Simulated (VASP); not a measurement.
A run of VASP 6.6.1 is set up as follows.

INCAR

```
PREC = Accurate
ENCUT = 520
EDIFF = 1E-6
ISMEAR = 0
SIGMA = 0.03
LREAL = Auto
LASPH = True
NELM = 120
ALGO = Normal
ISIF = 2
LWAVE = False
LCHARG = False
GGA = PE
NBANDS = 371
GGA_COMPAT = False
NELMDL = -8
```

Contents of KPOINTS:

```
Automatic mesh
0
Gamma
  1 1 1
```

POSCAR

```
Ga36H2N36O
1.0
    9.5670000000      0.0000000000      0.0000000000
    0.0000000000     10.3700000000      0.0000000000
    0.0000000000      0.0000000000     21.9440950296
Ga N O H
36 36 1 2
Direct
    0.1666666700      0.0000000000      0.1139258600
    0.0000000000      0.2500000000      0.1558772400
    0.0000309900      0.0054704900      0.2415931700
    0.1665369100      0.2562563200      0.2808187500
    0.1689155000      0.0003430500      0.3709518200
   -0.0004895200      0.2704049600      0.3970512300
    0.1666666700      0.5000000000      0.1139258600
    0.0000000000      0.7500000000      0.1558772400
   -0.0001782700      0.5071335200      0.2414661000
    0.1686979700      0.7572750400      0.2827526800
    0.1608855200      0.5091816200      0.3685624800
    0.0017141300      0.7702472600      0.3971778400
    0.5000000000      0.0000000000      0.1139258600
    0.3333333300      0.2500000000      0.1558772400
    0.3333276000      0.0056794900      0.2414254500
    0.5001166600      0.2562367400      0.2808260600
    0.4977157700      0.0003474600      0.3709737400
    0.3333125200      0.2611712200      0.3980153900
    0.5000000000      0.5000000000      0.1139258600
    0.3333333300      0.7500000000      0.1558772400
    0.3333189700      0.5076286300      0.2408531400
    0.4979329400      0.7572642100      0.2827661400
    0.5058172300      0.5091042700      0.3685391500
    0.3334784700      0.7639725100      0.4131337000
    0.8333333300      0.0000000000      0.1139258600
    0.6666666700      0.2500000000      0.1558772400
    0.6665990900      0.0054599600      0.2415937100
    0.8333289000      0.2571524800      0.2812089400
    0.8333159300      0.0028353200      0.3709977800
    0.6671848200      0.2703421800      0.3970541200
    0.8333333300      0.5000000000      0.1139258600
    0.6666666700      0.7500000000      0.1558772400
    0.6668351400      0.5071239100      0.2414595000
    0.8332825100      0.7563051300      0.2813722700
    0.8333330300      0.5048388400      0.3718217700
    0.6648639300      0.7702227800      0.3972662900
    0.1666666700      0.1885000000      0.1139258600
    0.0000000000      0.4385000000      0.1558772400
   -0.0001458700      0.1931619600      0.2427242900
    0.1678738500      0.4440754000      0.2825871700
    0.1663776800      0.1913312700      0.3685464600
    0.0008703000      0.4445079000      0.4087991500
    0.1666666700      0.6885000000      0.1139258600
    0.0000000000      0.9385000000      0.1558772400
    0.0008941100      0.6937007500      0.2427600500
    0.1668611300      0.9449400900      0.2818138200
    0.1688259400      0.6940252000      0.3679638800
    0.0002610300      0.9449720100      0.4079942700
    0.5000000000      0.1885000000      0.1139258600
    0.3333333300      0.4385000000      0.1558772400
    0.3333264400      0.1933272100      0.2426441500
    0.4987663800      0.4440654300      0.2825733400
    0.5002685000      0.1913465400      0.3685572000
    0.3333238100      0.4424985900      0.4078378600
    0.5000000000      0.6885000000      0.1139258600
    0.3333333300      0.9385000000      0.1558772400
    0.3333139900      0.6936035100      0.2421859200
    0.4997707900      0.9449449400      0.2818272200
    0.4978386600      0.6939656000      0.3679517000
    0.3332907300      0.9452578700      0.4091395700
    0.8333333300      0.1885000000      0.1139258600
    0.6666666700      0.4385000000      0.1558772400
    0.6668023000      0.1931516100      0.2427290700
    0.8333308100      0.4447001000      0.2825684700
    0.8333559300      0.1913257400      0.3685144100
    0.6658241800      0.4444548800      0.4087658100
    0.8333333300      0.6885000000      0.1139258600
    0.6666666700      0.9385000000      0.1558772400
    0.6657087000      0.6936912400      0.2427592300
    0.8333216800      0.9441610000      0.2820152000
    0.8332892700      0.6918582100      0.3690219600
    0.6663879600      0.9449872400      0.4079889900
    0.3350142200      0.6693091400      0.4850697100
    0.3332658800      0.4814270000      0.4511786300
    0.3306101600      0.7235301000      0.5209551700
```

Potentials or basis: VASP PAW PBE potentials, release 64 (Ga_d, N, O, H).

The run is started by

```console
$ cat potpaw_PBE.64/Ga_d/POTCAR potpaw_PBE.64/N/POTCAR potpaw_PBE.64/O/POTCAR potpaw_PBE.64/H/POTCAR > POTCAR
$ mpirun -np 1 vasp_gam > vasp.out
```

Task: What does it give for the largest force?

Result: 2.435 eV/Å.

Task: Estimate the band gap on the k mesh.

Result: 0.69 eV.

Forces in eV/Å, atoms in the order of the input:
```
Ga   0.000  1.866  1.452
Ga  -0.009 -0.996 -1.348
Ga   0.000  0.002 -0.018
Ga   0.000  0.003  0.002
Ga   0.005 -0.009  0.107
Ga  -0.005  0.020  0.098
Ga  -0.014  1.965  1.408
Ga   0.035 -0.974 -1.236
Ga   0.000  0.000 -0.017
Ga  -0.003  0.000  0.015
Ga  -0.013 -0.002  0.088
Ga  -0.003  0.030  0.098
Ga   0.000  1.866  1.452
Ga   0.000 -0.996 -1.378
Ga  -0.001  0.005 -0.017
Ga   0.000  0.005  0.001
Ga  -0.005 -0.007  0.106
Ga   0.001  0.001  0.083
Ga   0.014  1.965  1.408
Ga   0.000 -0.947 -1.293
Ga   0.000  0.002 -0.022
Ga   0.003  0.000  0.015
Ga   0.011  0.004  0.095
Ga   0.000  0.033  0.070
Ga   0.000  1.854  1.432
Ga   0.008 -0.997 -1.347
Ga   0.001  0.003 -0.016
Ga   0.000  0.002  0.007
Ga   0.001 -0.008  0.108
Ga   0.003  0.025  0.099
Ga   0.000  1.959  1.447
Ga  -0.036 -0.974 -1.236
Ga  -0.001  0.000 -0.016
Ga   0.001  0.001  0.006
Ga   0.001 -0.006  0.102
Ga   0.003  0.027  0.095
N    0.000 -0.577  0.387
N    0.018 -0.322 -0.707
N    0.000  0.002  0.004
N    0.002 -0.005 -0.002
N    0.002  0.005  0.058
N    0.001 -0.023  0.038
N   -0.007 -0.667  0.339
N    0.001 -0.303 -0.827
N    0.000  0.002  0.001
N    0.001  0.001 -0.003
N   -0.006 -0.011  0.040
N   -0.004 -0.012  0.035
N    0.000 -0.577  0.387
N    0.000 -0.340 -0.759
N    0.000  0.001  0.003
N    0.000 -0.007 -0.002
N   -0.003  0.002  0.057
N    0.000 -0.015  0.060
N    0.006 -0.667  0.338
N    0.000 -0.296 -0.865
N    0.000  0.001 -0.002
N    0.000 -0.001 -0.003
N    0.012 -0.011  0.030
N    0.000  0.008  0.033
N    0.000 -0.560  0.389
N   -0.018 -0.322 -0.707
N    0.000  0.003  0.003
N    0.000 -0.001  0.001
N    0.000 -0.001  0.054
N   -0.002 -0.026  0.039
N    0.000 -0.667  0.348
N   -0.001 -0.303 -0.827
N    0.001  0.002 -0.001
N   -0.001  0.001 -0.001
N   -0.002 -0.008  0.052
N    0.003 -0.014  0.036
O   -0.003 -0.057 -0.004
H    0.003  0.003  0.026
H   -0.002  0.040  0.104
```

Caveat: the k points lie up to 0.66 Å⁻¹ apart; there is no dipole correction, which matters where the two faces differ; semilocal functionals underestimate gaps, and a narrow one can read as zero.

Time and hardware: the PBE single point behind this (75 atoms in its input) took 37 min of wall time on one MPI rank of Intel Xeon Platinum 8375C (Ice Lake). The host was shared with other jobs.
